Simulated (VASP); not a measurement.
A run of VASP 6.6.1 is set up as follows.

INCAR

```
  PREC = Accurate
  ENCUT = 500
  EDIFF = 1E-6
  ISMEAR = 0
  SIGMA = 0.1
  LREAL = False
  LASPH = True
  NELM = 120
  ALGO = Normal
  ISIF = 2
  LWAVE = False
  LCHARG = False
  GGA = PE
  NBANDS = 18
  GGA_COMPAT = False
```

The input KPOINTS:

```
regular mesh
0
Gamma
  6 6 6
```

File POSCAR:

```
BH4Pt
1.0
    0.0000000000      2.6508426934      2.6508426934
    2.6508426934      0.0000000000      2.6508426934
    2.6508426934      2.6508426934      0.0000000000
B H Pt
1 4 1
Direct
    0.0000000000      0.0000000000      0.0000000000
    0.6685930053     -0.0057790158      0.6685930053
    0.6685930053      0.6685930053     -0.0057790158
    0.6685930053      0.6685930053      0.6685930053
   -0.0057790158      0.6685930053      0.6685930053
    0.2500000000      0.2500000000      0.2500000000
```

Potentials or basis: VASP PAW PBE potentials, release 64 (B, H, Pt).

The run is started by

```console
$ cat potpaw_PBE.64/B/POTCAR potpaw_PBE.64/H/POTCAR potpaw_PBE.64/Pt/POTCAR > POTCAR
$ mpirun -np 1 vasp_std > vasp.out
```

What does it give for the pressure?

-0.5 GPa.

Predict the band gap on the k mesh.

zero (an odd number of electrons rules out a gap without spin polarisation).

Caveat: spin-orbit coupling is left out, which moves the levels of the heavy elements; an odd number of electrons without spin polarisation forces a metal; a magnetic or distorted state may lie lower.

Time and hardware: the PBE single point behind this (6 atoms in its input) took 24 s of wall time on one MPI rank of Intel Xeon (Emerald Rapids). The host was shared with other jobs, which can slow a run.
